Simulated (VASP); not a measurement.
Here is a VASP 6.6.1 calculation.

File INCAR:

```
SYSTEM = CoPtO2
PREC = Accurate ; ENCUT = 520
EDIFF = 1E-6 ; ISMEAR = 0
SIGMA = 0.1 ; LREAL = .FALSE.
LASPH = .TRUE. ; NELM = 100
ALGO = Normal ; ISIF = 2
LWAVE = .FALSE. ; LCHARG = .FALSE.
GGA = PE ; NBANDS = 24
```

KPOINTS

```
Automatic mesh
0
G
  18 18 18
  0 0 0
```

POSCAR

```
CoPtO2
1.0
    1.3914200590      0.8033367456      5.8969161588
   -1.3914200590      0.8033367456      5.8969161588
    0.0000000000     -1.6066734912      5.8969161588
Co Pt O
1 1 2
Direct
    0.5000000000      0.5000000000      0.5000000000
    0.0000000000      0.0000000000      0.0000000000
    0.8882300223      0.8882300223      0.8882300223
    0.1117699777      0.1117699777      0.1117699777
```

Potentials or basis: VASP PAW PBE potentials, release 64 (Co, Pt, O).

Launch:

```bash
$ cat potpaw_PBE.64/Co/POTCAR potpaw_PBE.64/Pt/POTCAR potpaw_PBE.64/O/POTCAR > POTCAR
$ mpirun -np 1 vasp_std > vasp.out
```

**Question.** What does it give for the pressure?

**Answer.** 16.5 GPa.

**Question.** Predict the largest force.

**Answer.** 0.014 eV/Å.

Forces on the atoms (eV/Å):
```
Co   0.000  0.000  0.000
Pt   0.000  0.000  0.000
O    0.000  0.000  0.014
O    0.000  0.000 -0.014
```

Caveat: the cell stands under pressure; spin-orbit coupling is left out, which moves the levels of the heavy elements; an odd number of electrons without spin polarisation forces a metal; a magnetic or distorted state may lie lower; the run has no spin polarisation; semilocal functionals often make such compounds metallic where correlation or magnetic order opens a gap, which also shifts bond lengths. Spin polarisation is off, so any magnetic state and its effect on volume and gap are missing.

Run time: the PBE single point behind this (4 atoms in its input) took 32 min of wall time on one MPI rank of Intel Xeon Platinum 8259CL (Skylake/Cascade Lake). The host was shared with other jobs.
